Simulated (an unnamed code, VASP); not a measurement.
## One calculation of GaS3, two programs

```
Ga S
1.0
     5.32288    0.00000    0.00000
     1.10698    5.20911    0.00000
     0.35057    0.58342    7.42953
Ga S
2 6
Cartesian
  4.5807 4.5335 0.5110
  2.0487 2.3976 0.3711
  1.8861 3.0674 5.6030
  4.2082 2.3642 1.0939
  5.0298 5.6058 5.7401
  1.7155 5.1247 5.4692
  1.2929 4.2581 1.7207
  1.7934 0.4445 1.7796
```

Change from the starting cell: the structure that the rattled cell fell into.

Alike in both runs: task single point; functional PBE; k mesh 4 × 4 × 4; occupations gaussian, width 0.1 eV; no spin polarisation.

|  | VASP | unnamed code |
| --- | --- | --- |
| version | VASP 6.6.1 | unnamed code |
| potentials or method | VASP PAW PBE potentials, release 64 (Ga_d, S), cutoff 520 eV | scalar-relativistic, plane waves, PAW |
| valence electrons in the cell | 62 | 62 |

VASP gave:

```
gap on the k mesh at the Fermi level (eV)                     : 1.31
least direct gap on the mesh (eV)                             : 1.50
pressure (GPa)                                                : 0.6
traceless stress, the component that is largest in VASP (GPa) : -1.11
rms of the force components (eV/Å)                            : 0.075
```

What did the unnamed code give for the same quantities?

gap on the k mesh at the Fermi level (eV): 1.29; least direct gap on the mesh (eV): 1.48; pressure (GPa): 0.9; traceless stress, the component that is largest in VASP (GPa): -1.11; rms of the force components (eV/Å): 0.034.

Atom by atom the forces differ by 0.048 eV/Å (rms over components). The functional is the same, so the differences come from potentials, cutoffs and numerics.

Cost of the runs:

- unnamed code: 11 s of wall time on 1 thread of an Intel Xeon 6975P-C (Granite Rapids), started by `dft run input.yaml --threads 1 --pin off --max-ram 2560MiB --backend cpu --events-out ev --progress --plain --runs-dir out`.

Each time is that of a single run on a shared host, so it is rough. A time includes anything else that the run computed. The unnamed code was a development build. These times show the scale of the cost.
